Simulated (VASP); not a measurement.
# Si54Ni (a cell with a defect) in VASP: a series of runs, part 2 of 4

VASP 6.6.1.

### Step 3. Single point, PBE

Contents of INCAR:

```
SYSTEM = Si54Ni
PREC = Accurate
ENCUT = 520
EDIFF = 1E-6
ISMEAR = 0
SIGMA = 0.02
LREAL = Auto
LASPH = .TRUE.
NELM = 60
ALGO = Normal
ISIF = 2
LWAVE = .FALSE.
LCHARG = .TRUE.
GGA = PE
LELF = .TRUE.
LVHAR = .TRUE.
NBANDS = 146
LUSENCCL = .FALSE.
```

Contents of KPOINTS:

```
regular mesh
0
G
  2 2 2
  0 0 0
```

Contents of POSCAR:

```
Si54Ni
1.0
    8.2051406440      0.0000000000      8.2051406440
    8.2051406440      8.2051406440      0.0000000000
    0.0000000000      8.2051406440      8.2051406440
Si Ni
54 1
Direct
    0.2491039567      0.2490398506      0.2531048632
    0.2507484746      0.5829197460      0.2503665189
    0.2507495714      0.9162511438      0.2503665189
    0.5829819631      0.2506865012      0.2503670673
    0.5834706811      0.5834081593      0.2499996148
    0.5829837303      0.9162526063      0.2503649345
    0.9163134218      0.2506874153      0.2503674939
    0.9163155546      0.5829204163      0.2503654829
    0.9187341603      0.9186706636      0.2442137298
    0.2507264152      0.2506654778      0.5832130987
    0.2502151504      0.5829104835      0.5842491565
    0.2507279996      0.9156833290      0.5832100518
    0.5829730053      0.2501509223      0.5842501315
    0.5829749553      0.5829130429      0.5842497658
    0.5850593802      0.9178049258      0.5796180354
    0.9157467649      0.2506666356      0.5832081627
    0.9178667773      0.5849985038      0.5796184619
    0.9178664117      0.9178031586      0.5796161463
    0.2493148611      0.2492547768      0.9196804573
    0.2493182127      0.5820331676      0.9196763745
    0.2571712773      0.9128641208      0.9173840921
    0.5820945926      0.2492583721      0.9196739370
    0.5836674480      0.5836067543      0.9157307383
    0.5836684839      0.9172811688      0.9157283618
    0.9129232910      0.2571127165      0.9173853718
    0.9173421062      0.5836083996      0.9157271430
    0.9129254848      0.9128636942      0.9173814718
    0.1661396872      0.1660780185      0.1690498140
    0.1661413325      0.4990209404      0.1690458531
    0.1691382952      0.8323140085      0.1665204241
    0.4990852903      0.1660792982      0.1690439031
    0.5006106145      0.5005488240      0.1658726595
    0.5006126255      0.8332546993      0.1658705267
    0.8323764084      0.1690760171      0.1665210335
    0.8333173430      0.5005508349      0.1658695517
    0.8323786631      0.8323152882      0.1665190226
    0.1657636425      0.1657005113      0.5031239779
    0.1676914583      0.5000891731      0.4997073393
    0.1676917020      0.8327976687      0.4997077049
    0.5001498668      0.1676296678      0.4997077049
    0.5000882591      0.5000241529      0.5001515121
    0.5001513902      0.8328004109      0.4997058159
    0.8328606780      0.1676283271      0.4997086799
    0.8328626890      0.5000898434      0.4997065471
    0.8350881231      0.8350268200      0.4951429447
    0.1689712048      0.1689128267      0.8318530780
    0.1671145638      0.4993851633      0.8343969710
    0.1689753485      0.8305453612      0.8318495436
    0.4994448210      0.1670538092      0.8343976413
    0.4994473194      0.4993876007      0.8343974585
    0.5044315119      0.8334506131      0.8289525793
    0.8306073346      0.1689155689      0.8318482639
    0.8335115505      0.5043708182      0.8289527011
    0.8335124036      0.8334513443      0.8289498980
    0.0319246813      0.0318684970     -0.0953840445
```

Potentials or basis: VASP PAW PBE potentials, release 64 (Si, Ni).

Started as:

```sh
> cat potpaw_PBE.64/Si/POTCAR potpaw_PBE.64/Ni/POTCAR > POTCAR
> mpirun -np 1 vasp_std > vasp.out
```

OUTCAR:

```text
SYSTEM = Si54Ni
   PREC = Accurate
   ENCUT = 520
   EDIFF = 1E-6
   ISMEAR = 0
   LREAL = Auto
   LASPH = .TRUE.
   NELM = 60
   ISIF = 2
   GGA = PE

 ion  position               nearest neighbor table
   1  0.249  0.249  0.253-  29 2.37  28 2.37  31 2.37  37 2.37
   2  0.251  0.583  0.250-  38 2.36  30 2.36  29 2.37  32 2.37
   3  0.251  0.916  0.250-  39 2.36  30 2.36  28 2.37  33 2.37
   4  0.583  0.251  0.250-  40 2.36  34 2.36  31 2.37  32 2.37
   5  0.583  0.583  0.250-  32 2.37  33 2.37  35 2.37  41 2.37
   6  0.583  0.916  0.250-  42 2.36  36 2.36  31 2.37  33 2.37
[... 37 lines left out ...]
  44  0.833  0.500  0.500-   8 2.36  16 2.36  17 2.37  14 2.37
  45  0.835  0.835  0.495-  18 2.37  17 2.37  15 2.37   9 2.38
  46  0.169  0.169  0.832-  19 2.36  10 2.36  55 2.37  25 2.43  21 2.43
  47  0.167  0.499  0.834-  26 2.37  19 2.37  20 2.37  11 2.37
  48  0.169  0.831  0.832-  20 2.36  12 2.36  55 2.37  21 2.43  27 2.43
  49  0.499  0.167  0.834-  24 2.37  19 2.37  22 2.37  13 2.37
  50  0.499  0.499  0.834-  23 2.37  20 2.37  22 2.37  14 2.37
  51  0.504  0.833  0.829-  21 2.34  15 2.36  24 2.37  23 2.37
  52  0.831  0.169  0.832-  22 2.36  16 2.36  55 2.37  25 2.43  27 2.43
  53  0.834  0.504  0.829-  25 2.34  17 2.36  26 2.37  23 2.37
  54  0.834  0.833  0.829-  27 2.34  18 2.36  26 2.37  24 2.37
  55  0.032  0.032  0.905-  27 2.31  25 2.31  21 2.31  52 2.37  48 2.37  46 2.37

  LATTYP: Found a face centered cubic cell.
 ALAT       =    16.4102812880

  Lattice vectors:

 A1 = (   8.2051406440,   0.0000000000,   8.2051406440)
 A2 = (   8.2051406440,   8.2051406440,   0.0000000000)
 A3 = (   0.0000000000,   8.2051406440,   8.2051406440)

Analysis of symmetry for initial positions (statically):
=====================================================================
 Subroutine PRICEL returns:
 Original cell was already a primitive cell.

 Routine SETGRP: Setting up the symmetry group for a
 face centered cubic supercell.

 Subroutine GETGRP returns: Found  2 space group operations
 (whereof  1 operations were pure point group operations)
 out of a pool of 48 trial point group operations.

The static configuration has the point symmetry C_1 .
 The point group associated with its full space group is C_1h.

Analysis of symmetry for dynamics (positions and initial velocities):
=====================================================================
 Subroutine PRICEL returns:
 Original cell was already a primitive cell.

 Routine SETGRP: Setting up the symmetry group for a
 face centered cubic supercell.

 Subroutine GETGRP returns: Found  2 space group operations
 (whereof  1 operations were pure point group operations)
 out of a pool of 48 trial point group operations.

The dynamic configuration has the point symmetry C_1 .
 The point group associated with its full space group is C_1h.

 Subroutine INISYM returns: Found  2 space group operations
 (whereof  1 operations are pure point group operations),
 and found     1 'primitive' translations

----------------------------------------------------------------------------------------

                                     Primitive cell

  volume of cell :    1104.8112

  direct lattice vectors                    reciprocal lattice vectors
     8.205140644  0.000000000  8.205140644     0.060937408 -0.060937408  0.060937408
     8.205140644  8.205140644  0.000000000     0.060937408  0.060937408 -0.060937408
[... 155 lines left out ...]
   number of dos      NEDOS =    301   number of ions     NIONS =     55
   total plane-waves  NPLWV = 729000
   dimension x,y,z NGX =    90 NGY =   90 NGZ =   90
   dimension x,y,z NGXF=   180 NGYF=  180 NGZF=  180
   ions per type =              54   1
   NGX,Y,Z   is equivalent  to a cutoff of  12.89, 12.89, 12.89 a.u.
   NGXF,Y,Z  is equivalent  to a cutoff of  25.79, 25.79, 25.79 a.u.
 SYSTEM =  Si54Ni
   PREC   = accura    normal or accurate (medium, high low for compatibility)
   ISTART =      0    job   : 0-new  1-cont  2-samecut
   ICHARG =      2    charge: 1-file 2-atom 10-const
   ISPIN  =      1    spin polarized calculation?
   LNONCOLLINEAR =      F non collinear calculations
   LSORBIT =      F    spin-orbit coupling
   LASPH  =      T    aspherical Exc in radial PAW
   ENCUT  =  520.0 eV  38.22 Ry    6.18 a.u.  21.58 21.58 21.58*2*pi/ulx,y,z
   NELM   =     60;   NELMIN=  2; NELMDL= -5     # of ELM steps
   EDIFF  = 0.1E-05   stopping-criterion for ELM
   LREAL  =      T    real-space projection
   EDIFFG = 0.1E-04   stopping-criterion for IOM
   NSW    =      0    number of steps for IOM
   IBRION =     -1    ionic relax: 0-MD 1-quasi-New 2-CG
   NFREE  =      0    steps in history (QN), initial steepest desc. (CG)
   ISIF   =      2    stress and relaxation
   ISYM   =      2    0-nonsym 1-usesym 2-fastsym
   POTIM  = 0.5000    time-step for ionic-motion
   TEBEG  =    0.0;   TEEND  =   0.0 temperature during run
   PSTRESS=    0.0 pullay stress
   NELECT =     226.0000    total number of electrons
   NUPDOWN=      -1.0000    fix difference up-down
   EMIN   =  10.00;   EMAX   =-10.00  energy-range for DOS
   EFERMI =   0.00;   METHOD = LEGACY
   ISMEAR =     0;   SIGMA  =   0.02  broadening in eV -4-tet -1-fermi 0-gaus
   EFERMI_NEDOS =   21; number of points for ismear=-14 and -15
   IALGO  =     38    algorithm
   IMIX   =      4    mixing-type and parameters
     AMIX     =   0.40;   BMIX     =  1.00
     AMIX_MAG =   1.60;   BMIX_MAG =  1.00
  volume/ion in A,a.u.               =      20.09       135.56
  Fermi-wavevector in a.u.,A,eV,Ry     =   0.964602  1.822834 12.659644  0.930458
  Thomas-Fermi vector in A             =   2.094248
   LORBIT       =      0    0 simple, 1 ext, 2 COOP (PROOUT), +10 PAW based schemes
   GGA     = PE    functional components
   LHFCALC =     F    Hartree Fock is set to
   AEXX    =    0.0000 exact exchange contribution
   IVDW    =     0    specifies the selected vdW correction
   LEPSILON=     F    determine dielectric tensor
   LRPA    =     F    only Hartree local field effects (RPA)
 non-spin polarized calculation
 Gauss-broadening in eV      SIGMA  =   0.02
  energy-cutoff  :      520.00
  volume of cell :     1104.81
 maximum number of plane-waves:     29794
 NGX is ok and might be reduce to    90

 number of electron     226.0000009 magnetization

 Free energy of the ion-electron system (eV)
  ---------------------------------------------------
  ext. energy  EPLUGINS =         0.00000000
  ---------------------------------------------------
  free energy    TOTEN  =      -297.20350119 eV

  energy without entropy =     -297.20350119  energy(sigma->0) =     -297.20350119

 E-fermi :   6.0470     XC(G=0):  -9.3989

 val. band max:        5.9228171615   @ k =   0.0000   0.0000   0.0000
 cond. band min:       6.2516495185   @ k =   0.0000   0.0000   0.0000
 fundamental gap:      0.3288323570
 Fermi energy:         6.0470037963

 k-point     1 :       0.0000    0.0000    0.0000
  band No.  band energies     occupation
      1      -6.1345      2.00000
      2      -4.9523      2.00000
      3      -4.7780      2.00000
      4      -4.7779      2.00000
      5      -4.7550      2.00000
      6      -4.7414      2.00000
[... 757 lines left out ...]
    124       7.7832      0.00000
    125       7.8589      0.00000
 [bands above 125 left out]

------------------------ aborting loop because EDIFF is reached ----------------------------------------

  FORCE on cell =-STRESS in cart. coord.  units (eV):
  Direction    XX          YY          ZZ          XY          YZ          ZX
  --------------------------------------------------------------------------------------
  -------------------------------------------------------------------------------------
  Total        2.5132501      2.5199150      2.5199150     -0.5019845      0.5008117     -0.5019845
  in kB        3.6446699      3.6543353      3.6543353     -0.7279689      0.7262681     -0.7279689
  external PRESSURE =       3.6511135 kB  Pullay stress =       0.0000000 kB

 VOLUME and BASIS-vectors are now :
 -----------------------------------------------------------------------------
  energy-cutoff  :      520.00
  volume of cell :     1104.81
      direct lattice vectors                 reciprocal lattice vectors
     8.205140644  0.000000000  8.205140644     0.060937408 -0.060937408  0.060937408
     8.205140644  8.205140644  0.000000000     0.060937408  0.060937408 -0.060937408
     0.000000000  8.205140644  8.205140644    -0.060937408  0.060937408  0.060937408

 POSITION                                       TOTAL-FORCE (eV/Angst)
 -----------------------------------------------------------------------------------
      4.08734      4.12017      4.12069         0.002533     -0.002309     -0.002309
      6.84037      6.83723      4.11172        -0.000654     -0.001459      0.003515
      9.57540      9.57226      4.11173         0.002195      0.001369      0.003703
      6.84037      4.11121      6.83775        -0.000654      0.003515     -0.001459
      9.57440      6.83823      6.83874         0.005459      0.001996      0.001996
     12.30145      9.57226      6.83774        -0.003615      0.001549     -0.001199
[... 47 lines left out ...]
     13.67767     13.64024     13.64074        -0.000141     -0.002276     -0.002276
      0.52343      7.68399      7.68445        -0.041120      0.041322      0.041322
 -----------------------------------------------------------------------------------
    total drift:                                0.018963      0.061951     -0.057890

  FREE ENERGIE OF THE ION-ELECTRON SYSTEM (eV)
  ---------------------------------------------------
  free  energy   TOTEN  =      -297.2035011860 eV

  energy  without entropy=     -297.2035011860  energy(sigma->0) =     -297.20350119
```

Wall time 7.2 min (1 × NVIDIA H100 80GB with 1 thread of Intel Xeon Platinum 8481C at 2.70GHz (Sapphire Rapids), shared host); peak memory 2.1 GiB.

Results:

| Quantity | Value |
| --- | --- |
| Free energy | -297.2035 eV |
| Pressure | 0.4 GPa |
| Largest force | 0.071 eV/Å |
| Band gap on the k mesh | 0.33 eV |

Forces on the atoms (eV/Å):
```
Si   0.003 -0.002 -0.002
Si  -0.001 -0.001  0.004
Si   0.002  0.001  0.004
Si  -0.001  0.004 -0.001
Si   0.005  0.002  0.002
Si  -0.004  0.002 -0.001
Si   0.002  0.004  0.001
Si  -0.004 -0.001  0.002
Si   0.003 -0.003 -0.003
Si   0.000 -0.001 -0.001
Si   0.000  0.000  0.002
Si   0.000 -0.002  0.000
Si   0.000  0.002  0.000
Si  -0.002  0.001  0.001
Si   0.003 -0.003 -0.001
Si   0.000  0.000 -0.002
Si   0.003 -0.001 -0.003
Si   0.002 -0.003 -0.003
Si  -0.001 -0.003 -0.003
Si   0.003  0.000 -0.003
Si   0.007 -0.007  0.003
Si   0.003 -0.003  0.000
Si   0.002 -0.002 -0.002
Si   0.002 -0.001 -0.002
Si   0.007  0.003 -0.007
Si   0.002 -0.002 -0.001
Si  -0.003 -0.007 -0.007
Si  -0.001 -0.001 -0.001
Si   0.000  0.000 -0.001
Si   0.001 -0.002  0.000
Si   0.000 -0.001  0.000
Si  -0.002  0.001  0.001
Si  -0.001  0.001  0.001
Si   0.001  0.000 -0.002
Si  -0.001  0.001  0.001
Si   0.000 -0.002 -0.002
Si   0.001 -0.001 -0.001
Si  -0.001  0.000 -0.001
Si  -0.001  0.001 -0.001
Si  -0.001 -0.001  0.000
Si  -0.001 -0.001 -0.001
Si   0.001  0.000  0.000
Si  -0.001 -0.001  0.001
Si   0.001  0.000  0.000
Si   0.002 -0.002 -0.002
Si   0.001 -0.001 -0.001
Si   0.002 -0.001  0.000
Si   0.001 -0.001 -0.001
Si   0.002  0.000 -0.001
Si  -0.001 -0.001 -0.001
Si   0.002 -0.002  0.000
Si   0.001 -0.001 -0.001
Si   0.002  0.000 -0.002
Si   0.000 -0.002 -0.002
Ni  -0.041  0.041  0.041
```

Stress tensor (GPa, compression positive):
```
 0.36 -0.07 -0.07
-0.07  0.37  0.07
-0.07  0.07  0.37
```

Levels at points of the mesh, in eV from the valence-band top:
```csv
k point,band 110,band 111,band 112,band 113,band 114,band 115,band 116,band 117
"(0.00, 0.00, 0.00)",-0.74,-0.20,0.00,0.00,0.33,0.54,0.54,0.55
"(0.50, 0.00, 0.00)",-0.64,-0.63,-0.54,-0.28,0.68,0.89,0.90,0.90
"(0.00, 0.00, 0.50)",-0.64,-0.64,-0.21,-0.21,0.63,0.86,0.86,0.87
"(0.50, 0.50, 0.50)",-0.64,-0.63,-0.54,-0.28,0.68,0.89,0.90,0.90
"(0.50, 0.50, 0.00)",-0.76,-0.72,-0.68,-0.34,0.48,0.58,1.43,1.51
"(0.00, 0.50, 0.50)",-0.76,-0.72,-0.68,-0.34,0.48,0.58,1.43,1.51
```

Spin polarisation is off, so any magnetic state and its effect on volume and gap are missing.

(Part 2 of 4 ends here.)
